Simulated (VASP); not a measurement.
# In in VASP: a series of runs, part 2 of 2

VASP 6.6.1. The steps go on from the part before.

### Step 4. Relaxation of cell and atoms, PBE

This run uses another cell than the first one, of 21.32 Å³/atom, 0.768 times its volume.

INCAR reads:

```
SYSTEM = In
PREC = Accurate
ENCUT = 600
EDIFF = 1E-6
ISMEAR = -1
SIGMA = 0.05
LREAL = .False.
LASPH = .True.
NELM = 60
ALGO = Normal
ISIF = 3
LWAVE = .False.
LCHARG = .False.
GGA = PE
IBRION = 2
NSW = 100
EDIFFG = -0.005
```

KPOINTS reads:

```
Automatic mesh
0
Gamma
  15 15 15
  0 0 0
```

POSCAR reads:

```
In
1.0
   -1.7468291235      1.7468291235      1.7468291235
    1.7468291235     -1.7468291235      1.7468291235
    1.7468291235      1.7468291235     -1.7468291235
In
1
Direct
    0.0000000000      0.0000000000      0.0000000000
```

Launch:

```console
> cat potpaw_PBE.64/In_d/POTCAR > POTCAR
> mpirun -np 1 vasp_std > vasp.out
```

Wall time 69 s (1 thread of Intel Xeon Platinum 8559C (Emerald Rapids), shared host); peak memory 0.16 GiB.

The run converged. Its results:

| Property | Result |
| --- | --- |
| Free energy | -2.5473 eV |
| Relaxed volume | 27.73 Å³/atom |
| Relaxed cell | a = 3.303 Å, b = 3.303 Å, c = 3.303 Å, α = 109.47°, β = 109.47°, γ = 109.47° |
| Space group after relaxing (to 0.05 Å) | Im-3m (No. 229) |
| Energy gained by relaxing | 274.4 meV/atom |
| Ionic steps | 22 |
| Pressure after relaxing | 0.0 GPa |

The path:
| step | energy change (eV) | largest force (eV/Å) | pressure (GPa) | volume (Å³) |
| --- | --- | --- | --- | --- |
| 1 | 0.0000 | 0.0000 | 18.13 | 21.32 |
| 2 | -0.2621 | 0.0000 | -1.94 | 29.67 |
| 3 | -0.2743 | 0.0000 | 0.34 | 27.51 |
| 4 | -0.2744 | 0.0000 | -0.09 | 27.80 |
| 5 | -0.2744 | 0.0000 | 0.07 | 27.66 |
| 6 | -0.2744 | 0.0000 | 0.09 | 27.66 |
| 7 | -0.2744 | 0.0000 | 0.10 | 27.66 |
| 8 | -0.2744 | 0.0000 | 0.09 | 27.66 |
| 9 | -0.2744 | 0.0000 | 0.09 | 27.66 |
| 10 | -0.2744 | 0.0000 | 0.08 | 27.66 |
| 11 | -0.2744 | 0.0000 | 0.08 | 27.66 |
| 12 | -0.2744 | 0.0000 | 0.09 | 27.66 |
| 13 | -0.2744 | 0.0000 | 0.09 | 27.66 |
| 14 | -0.2744 | 0.0000 | 0.09 | 27.66 |
| 15 | -0.2744 | 0.0000 | 0.09 | 27.66 |
| 16 | -0.2744 | 0.0000 | 0.09 | 27.66 |
| 17 | -0.2744 | 0.0000 | 0.10 | 27.66 |
| 18 | -0.2744 | 0.0000 | 0.12 | 27.67 |
| 19 | -0.2744 | 0.0000 | 0.06 | 27.67 |
| 20 | -0.2744 | 0.0000 | 0.06 | 27.68 |
| 21 | -0.2744 | 0.0000 | 0.03 | 27.70 |
| 22 | -0.2744 | 0.0000 | 0.02 | 27.73 |

Final structure:
```yaml
crystal:
  lattice:
    - [-1.90685, 1.90685, 1.90685]
    - [1.90685, -1.90685, 1.90685]
    - [1.90685, 1.90685, -1.90685]
  atoms:
    - { symbol: In, position: [0.00000, 0.00000, 0.00000] }
```

Levels at points of the mesh, in eV from the Fermi level:
| k point | band 3 | band 4 | band 5 | band 6 | band 7 | band 8 | band 9 | band 10 |
| --- | --- | --- | --- | --- | --- | --- | --- | --- |
| (0.00, 0.00, 0.00) | -14.63 | -14.39 | -14.39 | -9.16 | 10.48 | 10.48 | 10.48 | 12.82 |

Caveat: the volume moved by over 15 % at a fixed basis, so the end points are rough; spin-orbit coupling is left out, which moves the levels of the heavy elements.

### Step 5. Single point, PBE (equal xy, yz and zx shear strains of -1.5 %)

INCAR reads:

```
ALGO = Normal ; EDIFF = 1E-7
ENCUT = 520 ; GGA = PE
ISIF = 2 ; ISMEAR = -1
LASPH = T ; LCHARG = F
LREAL = F ; LWAVE = F
NBANDS = 12 ; NELM = 60
PREC = Accurate ; SIGMA = 0.05
```

KPOINTS reads:

```
k-points
0
Gamma
  15 15 15
```

POSCAR reads:

```
In
1.0
   -1.9357714232      1.9071639637      1.9071639637
    1.9071639637     -1.9357714232      1.9071639637
    1.9071639637      1.9071639637     -1.9357714232
In
1
Direct
    0.0000000000      0.0000000000      0.0000000000
```

Potentials or basis: VASP PAW PBE potentials, release 64 (In_d).

Launch:

```console
> cat potpaw_PBE.64/In_d/POTCAR > POTCAR
> mpirun -np 1 vasp_std > vasp.out
```

OUTCAR:

```text
EDIFF = 1E-7
   ENCUT = 520
   GGA = PE
   ISIF = 2
   ISMEAR = -1
   LASPH = T
   LREAL = F
   NELM = 60
   PREC = Accurate

 ion  position               nearest neighbor table
   1  0.000  0.000  0.000-

  LATTYP: Found a trigonal (rhomboedric) cell.
 ALAT       =     3.3199035787
 COS(alpha) =    -0.3399087527

  Lattice vectors:

 A1 = (  -1.9357714232,   1.9071639637,   1.9071639637)
 A2 = (   1.9071639637,  -1.9357714232,   1.9071639637)
 A3 = (   1.9071639637,   1.9071639637,  -1.9357714232)

[... 537 lines left out ...]
     12      20.3574      0.00000

 [... further k-points ...]

------------------------ aborting loop because EDIFF is reached ----------------------------------------

  FORCE on cell =-STRESS in cart. coord.  units (eV):
  Direction    XX          YY          ZZ          XY          YZ          ZX
  --------------------------------------------------------------------------------------
  -------------------------------------------------------------------------------------
  Total       -0.0012088     -0.0012088     -0.0012088      0.0153298      0.0153298      0.0153298
  in kB       -0.0698096     -0.0698096     -0.0698096      0.8853108      0.8853108      0.8853108
  external PRESSURE =      -0.0698096 kB  Pullay stress =       0.0000000 kB

 VOLUME and BASIS-vectors are now :
 -----------------------------------------------------------------------------
  energy-cutoff  :      520.00
  volume of cell :       27.74
      direct lattice vectors                 reciprocal lattice vectors
    -1.935771423  1.907163964  1.907163964     0.003962707  0.264180457  0.264180457
     1.907163964 -1.935771423  1.907163964     0.264180457  0.003962707  0.264180457
     1.907163964  1.907163964 -1.935771423     0.264180457  0.264180457  0.003962707

 POSITION                                       TOTAL-FORCE (eV/Angst)
 -----------------------------------------------------------------------------------
      0.00000      0.00000      0.00000         0.000000      0.000000      0.000000
 -----------------------------------------------------------------------------------
    total drift:                               -0.000000     -0.000000     -0.000000

  FREE ENERGIE OF THE ION-ELECTRON SYSTEM (eV)
  ---------------------------------------------------
  free  energy   TOTEN  =        -2.5492518286 eV

  energy  without entropy=       -2.5447251679  energy(sigma->0) =       -2.54698850
```

OSZICAR:

```text
N       E                     dE             d eps       ncg     rms          rms(c)
DAV:   1     0.777211602526E+02    0.77721E+02   -0.62667E+03  8348   0.134E+03
DAV:   2     0.125620069131E+01   -0.76465E+02   -0.74530E+02  8688   0.286E+02
DAV:   3    -0.248385838904E+01   -0.37401E+01   -0.37297E+01  9776   0.641E+01
DAV:   4    -0.256954960041E+01   -0.85691E-01   -0.85669E-01 10388   0.978E+00
DAV:   5    -0.257332552954E+01   -0.37759E-02   -0.37758E-02 11020   0.177E+00    0.201E+00
DAV:   6    -0.255334507870E+01    0.19980E-01   -0.32290E-02 10244   0.355E+00    0.999E-01
DAV:   7    -0.254947621655E+01    0.38689E-02   -0.10229E-02 10356   0.183E+00    0.229E-01
DAV:   8    -0.254924408869E+01    0.23213E-03   -0.77545E-04 10656   0.459E-01    0.302E-02
DAV:   9    -0.254925109926E+01   -0.70106E-05   -0.13687E-05 11836   0.476E-02    0.137E-02
DAV:  10    -0.254925180395E+01   -0.70469E-06   -0.11177E-06  9220   0.102E-02    0.135E-03
DAV:  11    -0.254925182859E+01   -0.24639E-07   -0.32292E-08  6944   0.205E-03
   1 F= -.25492518E+01 E0= -.25469885E+01  d E =-.452666E-02
```

stdout:

```text
POSCAR found type information on POSCAR In
 POSCAR found :  1 types and       1 ions
 scaLAPACK will be used
 LDA part: xc-table for (Slater+PW92), standard interpolation
 POSCAR, INCAR and KPOINTS ok, starting setup
 FFT: planning ... GRIDC
 FFT: planning ... GRID_SOFT
 FFT: planning ... GRID
 WAVECAR not read
 entering main loop
```

It took 63 s on 1 thread of Intel Xeon Platinum 8559C (Emerald Rapids), shared host; peak memory 0.23 GiB.

Results:

| Item | Value |
| --- | --- |
| Free energy | -2.5493 eV |
| Pressure | 0.0 GPa |

Stress tensor (GPa, compression positive):
```
-0.01  0.09  0.09
 0.09 -0.01  0.09
 0.09  0.09 -0.01
```

Caveat: the cell differs from its parent crystal (equal xy, yz and zx shear strains of -1.5 %); spin-orbit coupling is left out, which moves the levels of the heavy elements.

### Step 6. Summary

| task | cell | cutoff (eV) | gap on the mesh (eV) | pressure (GPa) |
| --- | --- | --- | --- | --- |
| single point | a = 3.303 Å, angles 109.5°, 1 atom | 520 | none | 0.0 |
| single point | a = 3.216 Å, angles 110.6, 110.6, 107.3°, 1 atom | 520 | none | 3.4 |
| relaxation of cell and atoms | relaxed from a = 3.026 Å, angles 109.5°, 1 atom | 600 | none | 0.0 |
| single point | a = 3.320 Å, angles 109.9°, 1 atom | 520 | none | 0.0 |

Alike in all rows: level PBE; potentials or basis VASP PAW PBE potentials, release 64 (In_d); no spin polarisation; k mesh 15 × 15 × 15; smearing fermi-dirac 0.05 eV.

Caveats: spin-orbit coupling is left out, which moves the levels of the heavy elements; the volume moved by over 15 % at a fixed basis, so the end points are rough (some runs).

Total energies depend on the potentials used, so only differences within one code and one set of settings carry meaning.
